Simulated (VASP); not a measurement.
# Mo3P3H in VASP: further runs

Mo3P3H is run at these levels: PBEsol; tasks: relaxation of the atoms.

Program: VASP 6.6.1. These are calculated values, not measurements. Logs are shortened: lines on timing, memory, paths and dates and some standing lists are left out, and cuts for length are marked.

## (1) The cell of the first run

The cell holds a slab with vacuum, 7 atoms: a = 3.174 Å, b = 3.206 Å, c = 25.479 Å, α = 90.00°, β = 90.00°, γ = 90.00°.

## (2) Relaxation of the atoms, PBEsol

The input, INCAR:

```
  PREC = Accurate
  ENCUT = 450
  EDIFF = 1E-7
  ISMEAR = 0
  SIGMA = 0.1
  LREAL = False
  LASPH = True
  NELM = 120
  ALGO = Normal
  ISIF = 2
  LWAVE = False
  LCHARG = False
  LDIPOL = True
  IDIPOL = 3
  DIPOL = 0.5 0.5 0.484
  GGA = PS
  IBRION = 2
  NSW = 90
  EDIFFG = -0.03
  GGA_COMPAT = False
  NELMIN = 4
  NELMDL = -8
```

The input, KPOINTS:

```
regular mesh
0
Gamma
  9 9 1
```

The input, POSCAR:

```
Mo3P3H
1.0
    3.1741350964      0.0000000000      0.0000000000
    0.0000000000      3.2062346807      0.0000000000
    0.0000000000      0.0000000000     25.4789215959
Mo P H
3 3 1
Selective dynamics
Direct
    0.0000000000      0.5000000000      0.3336090960  F F F
    0.0000000000      0.0000000000      0.4425886174  F F F
    0.0000000000      0.5000000000      0.5501261368  T T T
    0.5000000000      0.0000000000      0.3699356032  F F F
    0.5000000000      0.5000000000      0.4792943051  T T T
    0.5000000000      0.0000000000      0.5907329556  T T T
    0.0000000000      0.5000000000      0.6229164214  T T T
```

Potentials or basis: VASP PAW PBE potentials, release 64 (Mo_sv, P, H).

Started as:

```sh
> cat potpaw_PBE.64/Mo_sv/POTCAR potpaw_PBE.64/P/POTCAR potpaw_PBE.64/H/POTCAR > POTCAR
> mpirun -np 1 vasp_std > vasp.out
```

OUTCAR:

```text
PREC = Accurate
   ENCUT = 450
   EDIFF = 1E-7
   ISMEAR = 0
   LREAL = False
   LASPH = True
   NELM = 120
   ISIF = 2
   GGA = PS
   IBRION = 2
   NSW = 90
   EDIFFG = -0.03
   NELMIN = 4
   NELMDL = -8

 ion  position               nearest neighbor table
   1  0.000  0.500  0.334-   4 2.44   4 2.44   4 2.44   4 2.44   2 3.21   2 3.21
   2  0.000  0.000  0.443-   4 2.44   4 2.44   5 2.44   5 2.44   5 2.44   5 2.44   3 3.17   3 3.17
                             1 3.21   1 3.21
   3  0.000  0.500  0.550-   7 1.85   5 2.40   5 2.40   6 2.48   6 2.48   6 2.48   6 2.48   2 3.17
                             2 3.17
   4  0.500  0.000  0.370-   2 2.44   2 2.44   1 2.44   1 2.44   1 2.44   1 2.44
   5  0.500  0.500  0.479-   3 2.40   3 2.40   2 2.44   2 2.44   2 2.44   2 2.44
   6  0.500  0.000  0.591-   3 2.48   3 2.48   3 2.48   3 2.48
   7  0.000  0.500  0.623-   3 1.85

  LATTYP: Found a simple orthorhombic cell.
 ALAT       =     3.1741350964
 B/A-ratio  =     1.0101128601
 C/A-ratio  =     8.0270438473

  Lattice vectors:

 A1 = (   3.1741350964,   0.0000000000,   0.0000000000)
 A2 = (   0.0000000000,   3.2062346807,   0.0000000000)
 A3 = (   0.0000000000,   0.0000000000,  25.4789215959)

Analysis of symmetry for initial positions (statically):
=====================================================================
 Subroutine PRICEL returns:
 Original cell was already a primitive cell.

 Routine SETGRP: Setting up the symmetry group for a
 simple orthorhombic supercell.

 Subroutine GETGRP returns: Found  4 space group operations
 (whereof  4 operations were pure point group operations)
 out of a pool of  8 trial point group operations.

The static configuration has the point symmetry C_2v.

Analysis of symmetry for dynamics (positions and initial velocities):
=====================================================================
 Subroutine PRICEL returns:
 Original cell was already a primitive cell.

 Routine SETGRP: Setting up the symmetry group for a
 simple orthorhombic supercell.

 Subroutine GETGRP returns: Found  4 space group operations
 (whereof  4 operations were pure point group operations)
 out of a pool of  8 trial point group operations.

The dynamic configuration has the point symmetry C_2v.

Analysis of constrained symmetry for selective dynamics:
=====================================================================
 Subroutine PRICEL returns:
 Original cell was already a primitive cell.

 Routine SETGRP: Setting up the symmetry group for a
 simple orthorhombic supercell.

 Subroutine GETGRP returns: Found  4 space group operations
 (whereof  4 operations were pure point group operations)
 out of a pool of  8 trial point group operations.

The constrained configuration has the point symmetry C_2v.

 Subroutine INISYM returns: Found  4 space group operations
 (whereof  4 operations are pure point group operations),
 and found     1 'primitive' translations

----------------------------------------------------------------------------------------

                                     Primitive cell

  volume of cell :     259.2995

  direct lattice vectors                    reciprocal lattice vectors
     3.174135096  0.000000000  0.000000000     0.315046452  0.000000000  0.000000000
     0.000000000  3.206234681  0.000000000     0.000000000  0.311892328  0.000000000
     0.000000000  0.000000000 25.478921596     0.000000000  0.000000000  0.039248129

  length of vectors
     3.174135096  3.206234681 25.478921596     0.315046452  0.311892328  0.039248129

  position of ions in fractional coordinates (direct lattice)
     0.000000000  0.500000000  0.333609096
     0.000000000  0.000000000  0.442588617
     0.000000000  0.500000000  0.550126137
     0.500000000  0.000000000  0.369935603
     0.500000000  0.500000000  0.479294305
     0.500000000  0.000000000  0.590732956
     0.000000000  0.500000000  0.622916421

  ion indices of the primitive-cell ions
   primitive index   ion index
                 1           1
                 2           2
                 3           3
                 4           4
                 5           5
                 6           6
                 7           7

----------------------------------------------------------------------------------------

 KPOINTS: regular mesh

Automatic generation of k-mesh.
 Grid dimensions read from file:
 generate k-points for:    9    9    1

 Generating k-lattice:

  Cartesian coordinates                     Fractional coordinates (reciprocal lattice)
     0.035005161  0.000000000  0.000000000     0.111111111  0.000000000  0.000000000
     0.000000000  0.034654703  0.000000000     0.000000000  0.111111111  0.000000000
     0.000000000  0.000000000  0.039248129     0.000000000  0.000000000  1.000000000

  Length of vectors
     0.035005161  0.034654703  0.039248129

  Shift w.r.t. Gamma in fractional coordinates (k-lattice)
     0.000000000  0.000000000  0.000000000

[... 40 lines left out ...]
   ISIF   =      2    stress and relaxation
   ISYM   =      2    0-nonsym 1-usesym 2-fastsym
   POTIM  = 0.5000    time-step for ionic-motion
   TEBEG  =    0.0;   TEEND  =   0.0 temperature during run
   PSTRESS=    0.0 pullay stress
   NELECT =      58.0000    total number of electrons
   NUPDOWN=      -1.0000    fix difference up-down
   EMIN   =  10.00;   EMAX   =-10.00  energy-range for DOS
   EFERMI =   0.00;   METHOD = LEGACY
   ISMEAR =     0;   SIGMA  =   0.10  broadening in eV -4-tet -1-fermi 0-gaus
   EFERMI_NEDOS =   21; number of points for ismear=-14 and -15
   IALGO  =     38    algorithm
   IMIX   =      4    mixing-type and parameters
     AMIX     =   0.40;   BMIX     =  1.00
     AMIX_MAG =   1.60;   BMIX_MAG =  1.00
  volume/ion in A,a.u.               =      37.04       249.98
  Fermi-wavevector in a.u.,A,eV,Ry     =   0.993765  1.877943 13.436683  0.987568
  Thomas-Fermi vector in A             =   2.125669
   LORBIT       =      0    0 simple, 1 ext, 2 COOP (PROOUT), +10 PAW based schemes
   GGA     = PS    functional components
   LHFCALC =     F    Hartree Fock is set to
   AEXX    =    0.0000 exact exchange contribution
   IVDW    =     0    specifies the selected vdW correction
   LEPSILON=     F    determine dielectric tensor
   LRPA    =     F    only Hartree local field effects (RPA)
 conjugate gradient relaxation of ions
 non-spin polarized calculation
 Gauss-broadening in eV      SIGMA  =   0.10
  energy-cutoff  :      450.00
  volume of cell :      259.30
 maximum number of plane-waves:      5697
 NGX is ok and might be reduce to    24

 dipolmoment           0.000000      0.000000     -0.053395 electrons x Angstroem

--------------------------------------- Ionic step        1  -------------------------------------------

 number of electron      58.0000008 magnetization

 Free energy of the ion-electron system (eV)
  ---------------------------------------------------
  ext. energy  EPLUGINS =         0.00000000
  ---------------------------------------------------
  free energy    TOTEN  =       -56.98093807 eV

  energy without entropy =      -56.95408496  energy(sigma->0) =      -56.96751151

------------------------ aborting loop because EDIFF is reached ----------------------------------------

  FORCE on cell =-STRESS in cart. coord.  units (eV):
  Direction    XX          YY          ZZ          XY          YZ          ZX
  --------------------------------------------------------------------------------------
  -------------------------------------------------------------------------------------
  Total       -2.5427517     -4.3314052     -2.8431349      0.0000000      0.0000000      0.0000000
  in kB      -15.7113240    -26.7631752    -17.5673515      0.0000000      0.0000000      0.0000000
  external PRESSURE =     -20.0139502 kB  Pullay stress =       0.0000000 kB
[... 272 lines left out ...]
  energy  without entropy=      -57.0115594495  energy(sigma->0) =      -57.02449479

--------------------------------------- Ionic step        8  -------------------------------------------

 number of electron      58.0000004 magnetization

 dipolmoment           0.000000      0.000000      0.037859 electrons x Angstroem

 Free energy of the ion-electron system (eV)
  ---------------------------------------------------
  ext. energy  EPLUGINS =         0.00000000
  ---------------------------------------------------
  free energy    TOTEN  =       -57.03747746 eV

  energy without entropy =      -57.01156569  energy(sigma->0) =      -57.02452158

 E-fermi :   0.7163     XC(G=0):  -5.0831

 val. band max:        0.6911940492   @ k =   0.3333   0.3333   0.0000
 cond. band min:       0.7339043697   @ k =   0.4444   0.0000   0.0000
 fundamental gap:      0.0427103205
 Fermi energy:         0.7162860732

 k-point     1 :       0.0000    0.0000    0.0000
  band No.  band energies     occupation
      1     -60.3829      2.00000
      2     -60.1566      2.00000
      3     -59.9480      2.00000
      4     -34.6205      2.00000
      5     -34.5070      2.00000
      6     -34.4366      2.00000
[... 877 lines left out ...]
     33       2.6795      0.00000
     34       3.3808      0.00000

 [... further k-points ...]

------------------------ aborting loop because EDIFF is reached ----------------------------------------

 vacuum level on the upper side and lower side of the slab       (xc-potential included)         0.266        -0.394

  FORCE on cell =-STRESS in cart. coord.  units (eV):
  Direction    XX          YY          ZZ          XY          YZ          ZX
  --------------------------------------------------------------------------------------
  -------------------------------------------------------------------------------------
  Total       -3.0726070     -4.8656550     -2.3226516      0.0000000      0.0000000      0.0000000
  in kB      -18.9852288    -30.0642333    -14.3513546      0.0000000      0.0000000      0.0000000
  external PRESSURE =     -21.1336056 kB  Pullay stress =       0.0000000 kB

 VOLUME and BASIS-vectors are now :
 -----------------------------------------------------------------------------
  energy-cutoff  :      450.00
  volume of cell :      259.30
      direct lattice vectors                 reciprocal lattice vectors
     3.174135096  0.000000000  0.000000000     0.315046452  0.000000000  0.000000000
     0.000000000  3.206234681  0.000000000     0.000000000  0.311892328  0.000000000
     0.000000000  0.000000000 25.478921596     0.000000000  0.000000000  0.039248129
[... 13 lines left out ...]
  FREE ENERGIE OF THE ION-ELECTRON SYSTEM (eV)
  ---------------------------------------------------
  free  energy   TOTEN  =       -57.0374774624 eV

  energy  without entropy=      -57.0115656944  energy(sigma->0) =      -57.02452158

 reached required accuracy - stopping structural energy minimisation

 vacuum level on the upper side and lower side of the slab         5.788         5.114
```

Wall time 9.7 min (1 thread of Intel Xeon 6975P-C (Granite Rapids), shared host); peak memory 0.41 GiB.

Results:

* Free energy: -57.0375 eV
* Energy gained by relaxing: 8.1 meV/atom
* Ionic steps: 8
* Band gap on the k mesh: zero (bands 29 and 30 overlap by 0.93 eV)

Step by step:
```tsv
step	energy change (eV)	largest force on free atoms (eV/Å)	pressure (GPa)
1	0.0000	0.8635	-2.00
2	-0.0390	0.3979	-1.96
3	-0.0390	0.3975	-1.95
4	-0.0533	0.2096	-2.02
5	-0.0560	0.0802	-2.06
6	-0.0565	0.0472	-2.11
7	-0.0565	0.0451	-2.10
8	-0.0565	0.0287	-2.11
```

Final structure:
```
CELL_PARAMETERS angstrom
3.17414 0.00000 0.00000
0.00000 3.20623 0.00000
0.00000 0.00000 25.47892
ATOMIC_POSITIONS crystal
Mo 0.00000 0.50000 0.33361
Mo 0.00000 0.00000 0.44259
Mo 0.00000 0.50000 0.55109
P 0.50000 0.00000 0.36994
P 0.50000 0.50000 0.47952
P 0.50000 0.00000 0.59335
H 0.00000 0.50000 0.62006
```

Levels at points of the mesh, in eV from the Fermi level:
```tsv
k point	band 25	band 26	band 27	band 28	band 29	band 30	band 31	band 32	band 33	band 34
(0.00, 0.00, 0.00)	-1.83	-0.86	-0.45	-0.28	-0.12	0.55	0.67	1.06	1.60	2.21
```

Caveat: the PAW data sets were made with another functional, which shifts forces and pressure a little.

## (3) Relaxation of the atoms, PBEsol

The input, INCAR:

```
ALGO = Normal ; DIPOL = 0.5 0.5 0.479
EDIFF = 1E-7 ; EDIFFG = -0.02
ENCUT = 450 ; GGA = PS
GGA_COMPAT = False ; IBRION = 2
IDIPOL = 3 ; ISIF = 2
ISMEAR = 0 ; LASPH = True
LCHARG = False ; LDIPOL = True
LREAL = False ; LWAVE = False
NELM = 120 ; NELMDL = -8
NELMIN = 4 ; NSW = 45
PREC = Accurate ; SIGMA = 0.1
```

The input, KPOINTS:

```
k-points
0
Gamma
  9 9 1
```

The input, POSCAR:

```
Mo3P3H
1.0
    3.1741350969      0.0000000000      0.0000000000
    0.0000000000      3.2062346803      0.0000000000
    0.0000000000      0.0000000000     25.4789215952
Mo P H
3 3 1
Selective dynamics
Direct
    0.0000000000      0.5000000000      0.3336090960  F F F
    0.0000000000      0.0000000000      0.4425886174  F F F
    0.0000000000      0.5000000000      0.5501261364  F F F
    0.5000000000      0.0000000000      0.3699356032  F F F
    0.5000000000      0.5000000000      0.4792943049  F F F
    0.5000000000      0.0000000000      0.5907329554  F F F
    1.0000000000      0.0000000000      0.5868081425  F F T
```

Potentials or basis: VASP PAW PBE potentials, release 64 (Mo_sv, P, H).

Started as:

```sh
> cat potpaw_PBE.64/Mo_sv/POTCAR potpaw_PBE.64/P/POTCAR potpaw_PBE.64/H/POTCAR > POTCAR
> mpirun -np 1 vasp_std > vasp.out
```

Wall time 20 min (1 thread of Intel Xeon Platinum 8488C (Sapphire Rapids), shared host); peak memory 0.41 GiB.

The run converged. Its results:

```yaml
Free_energy: -56.1957 eV
Energy_gained_by_relaxing: 78.2 meV/atom
Ionic_steps: 6
Band_gap_on_the_k_mesh: zero (bands 29 and 30 overlap by 1.00 eV)
```

Step by step:
```csv
step,energy change (eV),largest force on free atoms (eV/Å),pressure (GPa)
1,0.0000,0.3861,0.50
2,-0.0074,0.4053,0.46
3,-0.0318,0.4738,0.33
4,-0.0945,0.6572,0.05
5,-0.2868,0.9710,-0.61
6,-0.5472,0.0187,-1.74
```

Final structure:
```yaml
crystal:
  lattice:
    - [3.17414, 0.00000, 0.00000]
    - [0.00000, 3.20623, 0.00000]
    - [0.00000, 0.00000, 25.47892]
  atoms:
    - { symbol: Mo, position: [0.00000, 0.50000, 0.33361] }
    - { symbol: Mo, position: [0.00000, 0.00000, 0.44259] }
    - { symbol: Mo, position: [0.00000, 0.50000, 0.55013] }
    - { symbol: P, position: [0.50000, 0.00000, 0.36994] }
    - { symbol: P, position: [0.50000, 0.50000, 0.47929] }
    - { symbol: P, position: [0.50000, 0.00000, 0.59073] }
    - { symbol: H, position: [0.00000, 0.00000, 0.62044] }
```

Levels at points of the mesh, in eV from the Fermi level:
| k point | band 25 | band 26 | band 27 | band 28 | band 29 | band 30 | band 31 | band 32 | band 33 | band 34 |
| --- | --- | --- | --- | --- | --- | --- | --- | --- | --- | --- |
| (0.00, 0.00, 0.00) | -1.96 | -1.18 | -0.88 | -0.27 | -0.19 | 0.30 | 0.62 | 0.76 | 1.33 | 2.03 |

Caveat: the PAW data sets were made with another functional, which shifts forces and pressure a little.

## (4) Relaxation of the atoms, PBEsol

The input, INCAR:

```
SYSTEM = Mo3P3H
ALGO     = Normal         ! electronic algorithm
DIPOL    = 0.5 0.5 0.487
EDIFF    = 1E-7           ! SCF threshold, eV
EDIFFG   = -0.03          ! ionic threshold
ENCUT    = 450            ! plane-wave cutoff, eV
GGA      = PS             ! functional
GGA_COMPAT= .False.      
IBRION   = 2              ! ionic algorithm
IDIPOL   = 3            
ISIF     = 2              ! what is computed and relaxed
ISMEAR   = 0              ! smearing method
LASPH    = .True.         ! aspherical terms in the spheres
LCHARG   = .False.        ! write CHGCAR
LDIPOL   = .True.       
LREAL    = .False.        ! projectors in reciprocal space
LWAVE    = .False.        ! write WAVECAR
NELM     = 120            ! most SCF steps
NELMDL   = -8           
NELMIN   = 4            
NSW      = 90             ! ionic steps
PREC     = Accurate       ! precision mode
SIGMA    = 0.1            ! smearing width, eV
```

The input, KPOINTS:

```
k-points
0
Gamma
  9 9 1
  0 0 0
```

The input, POSCAR:

```
Mo3P3H
1.0
    3.1741350964      0.0000000000      0.0000000000
    0.0000000000      3.2062346807      0.0000000000
    0.0000000000      0.0000000000     25.4789215959
Mo P H
3 3 1
Selective dynamics
Direct
    0.0000000000      0.5000000000      0.3336090960  F F F
    0.0000000000      0.0000000000      0.4425886174  F F F
    0.0000000000      0.5000000000      0.5501261368  T T T
    0.5000000000      0.0000000000      0.3699356032  F F F
    0.5000000000      0.5000000000      0.4792943051  T T T
    0.5000000000      0.0000000000      0.5907329556  T T T
    0.5000000000      0.0000000000      0.6448953736  T T T
```

Started as:

```sh
> cat potpaw_PBE.64/Mo_sv/POTCAR potpaw_PBE.64/P/POTCAR potpaw_PBE.64/H/POTCAR > POTCAR
> mpirun -np 1 vasp_std > vasp.out
```

It took 29 min on 1 thread of Oxide Virtual Turin-like, shared host; peak memory 0.39 GiB.

Results (log left out):

```yaml
Free_energy: -57.4598 eV
Energy_gained_by_relaxing: 6.3 meV/atom
Ionic_steps: 11
Band_gap_on_the_k_mesh: zero (bands 29 and 30 overlap by 0.94 eV)
```

Step by step:
| step | energy change (eV) | largest force on free atoms (eV/Å) | pressure (GPa) |
| --- | --- | --- | --- |
| 1 | 0.0000 | 1.1010 | -1.81 |
| 2 | -0.0172 | 1.0504 | -2.07 |
| 3 | -0.0240 | 0.5643 | -1.99 |
| 4 | -0.0361 | 0.1495 | -2.10 |
| 5 | -0.0363 | 0.2178 | -2.12 |
| 6 | -0.0382 | 0.1022 | -2.18 |
| 7 | -0.0383 | 0.1577 | -2.20 |
| 8 | -0.0399 | 0.1344 | -2.26 |
| 9 | -0.0431 | 0.0644 | -2.44 |
| 10 | -0.0432 | 0.0708 | -2.79 |
| 11 | -0.0442 | 0.0084 | -2.62 |

Final structure:
```
CELL_PARAMETERS angstrom
3.17414 0.00000 0.00000
0.00000 3.20623 0.00000
0.00000 0.00000 25.47892
ATOMIC_POSITIONS crystal
Mo 0.00000 0.50000 0.33361
Mo 0.00000 0.00000 0.44259
Mo 0.00000 0.50000 0.55064
P 0.50000 0.00000 0.36994
P 0.50000 0.50000 0.47917
P 0.50000 0.00000 0.59313
H 0.50000 0.00000 0.64930
```

Levels at points of the mesh, in eV from the Fermi level:
```csv
k point,band 26,band 27,band 28,band 29,band 30,band 31,band 32,band 33,band 34
"(0.00, 0.00, 0.00)",-1.00,-0.93,-0.58,-0.27,-0.17,0.43,0.60,1.47,2.13
```

Caveat: the PAW data sets were made with another functional, which shifts forces and pressure a little.

## (5) Summary

```csv
cell,atoms held fixed (from 0),atoms held along some axes (from 0),gap on the mesh (eV)
"atoms relaxed, atomic positions A","[0, 1, 3]",-,none
"atoms relaxed, atomic positions B","[0, 1, 2, 3, 4, 5]",atom 6 along a and b,none
"atoms relaxed, atomic positions C","[0, 1, 3]",-,none
```

Alike in all rows: task relaxation of the atoms; level PBEsol; potentials or basis VASP PAW PBE potentials, release 64 (Mo_sv, P, H); no spin polarisation; k mesh 9 × 9 × 1; cutoff (eV) 450; smearing gaussian 0.1 eV.

Caveats: the PAW data sets were made with another functional, which shifts forces and pressure a little.

Absolute energies hang on the potentials; compare differences alone.

The gap in the log of VASP goes by the Fermi energy; the results here count the filled bands.